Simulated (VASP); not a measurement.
# Fe (Pm-3m) in VASP: a series of runs, part 3 of 4

VASP 6.6.1. The steps go on from the part before.

**5. Electric field gradients, PBE, collinear spin, ferromagnetic start**

This run uses another cell than the first one, of 13.28 Å³/atom, 1.063 times its volume.

The input, INCAR:

```
ALGO = Normal ; EDIFF = 1E-8
ENCUT = 520 ; GGA = PE
ISIF = 2 ; ISMEAR = -1
ISPIN = 2 ; LASPH = T
LCHARG = F ; LEFG = T
LMAXMIX = 4 ; LORBIT = 11
LREAL = F ; LWAVE = F
MAGMOM = 3 ; NBANDS = 14
NELM = 150 ; PREC = Accurate
SIGMA = 0.03
```

The input, KPOINTS:

```
k-points
0
Gamma
  18 18 18
```

The input, POSCAR:

```
Fe
1.0
    2.3678415350      0.0000000000      0.0000000000
    0.0000000000      2.3678415350      0.0000000000
    0.0000000000      0.0000000000      2.3678415350
Fe
1
Direct
    0.0000000000      0.0000000000      0.0000000000
```

Potentials or basis: VASP PAW PBE potentials, release 64 (Fe).

Command:

```
> cat potpaw_PBE.64/Fe/POTCAR > POTCAR
> mpirun -np 1 vasp_std > vasp.out
```

OUTCAR:

```text
EDIFF = 1E-8
   ENCUT = 520
   GGA = PE
   ISIF = 2
   ISMEAR = -1
   ISPIN = 2
   LASPH = T
   LORBIT = 11
   LREAL = F
   NELM = 150
   PREC = Accurate

 ion  position               nearest neighbor table
   1  0.000  0.000  0.000-

  LATTYP: Found a simple cubic cell.
 ALAT       =     2.3678415350

  Lattice vectors:

 A1 = (   2.3678415350,   0.0000000000,   0.0000000000)
 A2 = (   0.0000000000,   2.3678415350,   0.0000000000)
 A3 = (   0.0000000000,   0.0000000000,   2.3678415350)
[... 1046 lines left out ...]

  energy  without entropy=       -7.4850694014  energy(sigma->0) =       -7.48641421

 Electric field gradients (V/A^2)
---------------------------------------------------------------------
 ion       V_xx      V_yy      V_zz      V_xy      V_xz      V_yz
---------------------------------------------------------------------
   1      -0.000    -0.000    -0.000    -0.000     0.000     0.000
---------------------------------------------------------------------

 Electric field gradients after diagonalization (V/A^2)
 (convention: |V_zz| > |V_xx| > |V_yy|)
----------------------------------------------------------------------
 ion       V_xx      V_yy      V_zz     asymmetry (V_yy - V_xx)/ V_zz
----------------------------------------------------------------------
   1      -0.000    -0.000    -0.000      -0.236
----------------------------------------------------------------------

           NMR quadrupolar parameters

 Cq : quadrupolar parameter    Cq=e*Q*V_zz/h
 eta: asymmetry parameters     (V_yy - V_xx)/ V_zz
 Q  : nuclear electric quadrupole moment in mb (millibarn)
----------------------------------------------------------------------
 ion       Cq(MHz)       eta       Q (mb)
----------------------------------------------------------------------
   1      -0.000      -0.236       1.000
----------------------------------------------------------------------

 total charge

# of ion       s       p       d       tot
------------------------------------------
    1        0.496   0.411   6.270   7.178

 magnetization (x)

# of ion       s       p       d       tot
------------------------------------------
    1        0.001  -0.012   2.367   2.356
```

OSZICAR:

```text
N       E                     dE             d eps       ncg     rms          rms(c)
DAV:   1     0.232070751566E+02    0.23207E+02   -0.37607E+03 13268   0.666E+02
DAV:   2    -0.701666112859E+01   -0.30224E+02   -0.27620E+02 13454   0.124E+02
DAV:   3    -0.802273906891E+01   -0.10061E+01   -0.99934E+00 14858   0.238E+01
DAV:   4    -0.802662848478E+01   -0.38894E-02   -0.38889E-02 14570   0.136E+00
DAV:   5    -0.802665158937E+01   -0.23105E-04   -0.23104E-04 15050   0.108E-01    0.920E+00
DAV:   6    -0.760145661479E+01    0.42519E+00   -0.84923E+00 15032   0.328E+01    0.561E+00
DAV:   7    -0.749536452339E+01    0.10609E+00   -0.73992E-01 15024   0.929E+00    0.315E+00
DAV:   8    -0.749270900786E+01    0.26555E-02   -0.60905E-03 13978   0.518E-01    0.138E+00
DAV:   9    -0.748765137243E+01    0.50576E-02   -0.52927E-03 15560   0.387E-01    0.223E-01
DAV:  10    -0.748771948537E+01   -0.68113E-04   -0.48680E-04 14644   0.120E-01    0.523E-02
DAV:  11    -0.748775662125E+01   -0.37136E-04   -0.95691E-05 14474   0.748E-02    0.326E-02
DAV:  12    -0.748775850222E+01   -0.18810E-05   -0.47804E-06 14192   0.192E-02    0.141E-02
DAV:  13    -0.748775947808E+01   -0.97586E-06   -0.10203E-06 14096   0.867E-03    0.465E-03
DAV:  14    -0.748775907375E+01    0.40432E-06   -0.21272E-07 14492   0.452E-03    0.797E-04
DAV:  15    -0.748775901166E+01    0.62093E-07   -0.11115E-08 13800   0.803E-04    0.319E-04
DAV:  16    -0.748775901159E+01    0.73101E-10   -0.51423E-10  7384   0.200E-04
   1 F= -.74877590E+01 E0= -.74864142E+01  d E =-.268961E-02  mag=     2.3666
```

Run time: 53 s. Hardware: 1 thread of Intel Xeon 6975P-C, shared host; peak memory 0.17 GiB.

Results:

```
Free energy                                           : -7.4878 eV
Pressure                                              : -0.4 GPa
Net moment                                            : 2.37 μB per cell
Site moments                                          : Fe +2.36 μB
Valence electrons inside the program's atomic spheres : Fe 7.18
```

Levels at points of the mesh, in eV from the Fermi level:
Spin up:
```tsv
k point	band 3	band 4	band 5	band 6	band 7	band 8
(0.00, 0.00, 0.00)	-3.90	-0.58	-0.58	-0.58	18.69	18.69
(0.50, 0.00, 0.00)	-1.80	-1.80	-1.13	-0.48	4.19	22.77
(0.50, 0.50, 0.00)	-1.55	-1.55	0.80	5.04	5.04	10.98
(0.50, 0.50, 0.50)	-3.93	0.87	0.87	11.73	11.73	11.73
```
Spin down:
| k point | band 1 | band 2 | band 3 | band 4 | band 5 | band 6 | band 7 |
| --- | --- | --- | --- | --- | --- | --- | --- |
| (0.00, 0.00, 0.00) | -7.53 | -2.43 | -2.43 | 2.44 | 2.44 | 2.44 | 19.31 |
| (0.50, 0.00, 0.00) | -3.03 | -1.85 | -1.00 | 1.00 | 1.00 | 2.57 | 5.61 |
| (0.50, 0.50, 0.00) | -3.09 | -1.45 | 1.31 | 1.31 | 2.74 | 5.40 | 5.40 |
| (0.50, 0.50, 0.50) | -1.70 | -1.70 | -1.70 | 2.81 | 2.81 | 12.30 | 12.35 |

Caveat: without QUAD_EFG the Cq values of the log hold for a quadrupole moment of 1 mb, not for the nuclei.

**6. Electric field gradients, PBE, collinear spin, ferromagnetic start (volume scaled by 1.02)**

The input, INCAR:

```
PREC = Accurate
ENCUT = 520
EDIFF = 1E-8
ISMEAR = -1
SIGMA = 0.03
LREAL = F
LASPH = T
NELM = 150
ALGO = Normal
ISIF = 2
LWAVE = F
LCHARG = F
ISPIN = 2
MAGMOM = 3
LORBIT = 11
LMAXMIX = 4
GGA = PE
LEFG = T
NBANDS = 14
```

The input, KPOINTS:

```
Automatic mesh
0
Gamma
  18 18 18
```

The input, POSCAR:

```
Fe
1.0
    2.3835230617      0.0000000000      0.0000000000
    0.0000000000      2.3835230617      0.0000000000
    0.0000000000      0.0000000000      2.3835230617
Fe
1
Direct
    0.0000000000      0.0000000000      0.0000000000
```

Potentials or basis: VASP PAW PBE potentials, release 64 (Fe).

Command:

```
> cat potpaw_PBE.64/Fe/POTCAR > POTCAR
> mpirun -np 1 vasp_std > vasp.out
```

OUTCAR:

```text
PREC = Accurate
   ENCUT = 520
   EDIFF = 1E-8
   ISMEAR = -1
   LREAL = F
   LASPH = T
   NELM = 150
   ISIF = 2
   ISPIN = 2
   LORBIT = 11
   GGA = PE

 ion  position               nearest neighbor table
   1  0.000  0.000  0.000-

  LATTYP: Found a simple cubic cell.
 ALAT       =     2.3835230617

  Lattice vectors:

 A1 = (   2.3835230617,   0.0000000000,   0.0000000000)
 A2 = (   0.0000000000,   2.3835230617,   0.0000000000)
 A3 = (   0.0000000000,   0.0000000000,   2.3835230617)

Analysis of symmetry for initial positions (statically):
=====================================================================
 Subroutine PRICEL returns:
 Original cell was already a primitive cell.

 Routine SETGRP: Setting up the symmetry group for a
 simple cubic supercell.

 Subroutine GETGRP returns: Found 48 space group operations
 (whereof 48 operations were pure point group operations)
 out of a pool of 48 trial point group operations.

The static configuration has the point symmetry O_h .

Analysis of symmetry for dynamics (positions and initial velocities):
=====================================================================
 Subroutine PRICEL returns:
 Original cell was already a primitive cell.

 Routine SETGRP: Setting up the symmetry group for a
 simple cubic supercell.

 Subroutine GETGRP returns: Found 48 space group operations
 (whereof 48 operations were pure point group operations)
 out of a pool of 48 trial point group operations.

The dynamic configuration has the point symmetry O_h .

[... 589 lines left out ...]
      9      23.5629      0.00000
     10      27.1958      0.00000
     11      27.1959      0.00000
     12      30.9512      0.00000
     13      43.8755      0.00000
     14      43.8755      0.00000
[... 379 lines left out ...]
      3       3.4089      1.00000
      4       5.7750      0.00000
      5       5.8757      0.00000
      6       6.8592      0.00000
      7      12.8105      0.00000
      8      23.2970      0.00000
      9      28.0764      0.00000
     10      28.3005      0.00000
     11      30.9690      0.00000
     12      34.8701      0.00000
     13      37.1987      0.00000
     14      37.5432      0.00000

 [... further k-points ...]
[... 5 lines left out ...]
  --------------------------------------------------------------------------------------
  -------------------------------------------------------------------------------------
  Total       -0.2290440     -0.2290440     -0.2290440     -0.0000000      0.0000000      0.0000000
  in kB      -27.1001360    -27.1001360    -27.1001360     -0.0000000      0.0000000      0.0000000
  external PRESSURE =     -27.1001360 kB  Pullay stress =       0.0000000 kB

 VOLUME and BASIS-vectors are now :
 -----------------------------------------------------------------------------
  energy-cutoff  :      520.00
  volume of cell :       13.54
      direct lattice vectors                 reciprocal lattice vectors
     2.383523062  0.000000000  0.000000000     0.419547021  0.000000000  0.000000000
     0.000000000  2.383523062  0.000000000     0.000000000  0.419547021  0.000000000
     0.000000000  0.000000000  2.383523062     0.000000000  0.000000000  0.419547021

 POSITION                                       TOTAL-FORCE (eV/Angst)
 -----------------------------------------------------------------------------------
      0.00000      0.00000      0.00000         0.000000      0.000000      0.000000
 -----------------------------------------------------------------------------------
    total drift:                                0.000000      0.000000      0.000000

  FREE ENERGIE OF THE ION-ELECTRON SYSTEM (eV)
  ---------------------------------------------------
  free  energy   TOTEN  =        -7.4850998743 eV

  energy  without entropy=       -7.4818342019  energy(sigma->0) =       -7.48346704

 Electric field gradients (V/A^2)
---------------------------------------------------------------------
 ion       V_xx      V_yy      V_zz      V_xy      V_xz      V_yz
---------------------------------------------------------------------
   1       0.000     0.000     0.000    -0.000    -0.000     0.000
---------------------------------------------------------------------

 Electric field gradients after diagonalization (V/A^2)
 (convention: |V_zz| > |V_xx| > |V_yy|)
----------------------------------------------------------------------
 ion       V_xx      V_yy      V_zz     asymmetry (V_yy - V_xx)/ V_zz
----------------------------------------------------------------------
   1       0.000     0.000     0.000      -0.450
----------------------------------------------------------------------

           NMR quadrupolar parameters

 Cq : quadrupolar parameter    Cq=e*Q*V_zz/h
 eta: asymmetry parameters     (V_yy - V_xx)/ V_zz
 Q  : nuclear electric quadrupole moment in mb (millibarn)
----------------------------------------------------------------------
 ion       Cq(MHz)       eta       Q (mb)
----------------------------------------------------------------------
   1       0.000      -0.450       1.000
----------------------------------------------------------------------

 total charge

# of ion       s       p       d       tot
------------------------------------------
    1        0.489   0.399   6.256   7.144

 magnetization (x)

# of ion       s       p       d       tot
------------------------------------------
    1        0.001  -0.010   2.411   2.402
```

It took 1.7 min on 1 thread of Intel Xeon 8259CL, shared host; peak memory 0.17 GiB.

Results:

| Quantity | Value |
| --- | --- |
| Free energy | -7.4851 eV |
| Pressure | -2.7 GPa |
| Net moment | 2.41 μB per cell |
| Site moments | Fe +2.40 μB |
| Valence electrons inside the program's atomic spheres | Fe 7.14 |

Levels at points of the mesh, in eV from the Fermi level:
Spin up:
```csv
k point,band 3,band 4,band 5,band 6,band 7,band 8
"(0.00, 0.00, 0.00)",-3.85,-0.63,-0.63,-0.63,18.44,18.44
"(0.50, 0.00, 0.00)",-1.80,-1.80,-1.10,-0.52,4.04,22.58
"(0.50, 0.50, 0.00)",-1.57,-1.57,0.72,4.96,4.96,10.84
"(0.50, 0.50, 0.50)",-3.87,0.78,0.78,11.51,11.51,11.51
```
Spin down:
```csv
k point,band 1,band 2,band 3,band 4,band 5,band 6
"(0.00, 0.00, 0.00)",-7.43,-2.33,-2.33,2.42,2.42,2.43
"(0.50, 0.00, 0.00)",-2.97,-1.76,-0.97,1.02,1.02,2.55
"(0.50, 0.50, 0.00)",-2.97,-1.39,1.32,1.32,2.71,5.32
"(0.50, 0.50, 0.50)",-1.61,-1.61,-1.61,2.78,2.78,12.14
```

Caveat: the cell differs from its parent crystal (volume scaled by 1.02); without QUAD_EFG the Cq values of the log hold for a quadrupole moment of 1 mb, not for the nuclei.

(Part 3 of 4 ends here.)
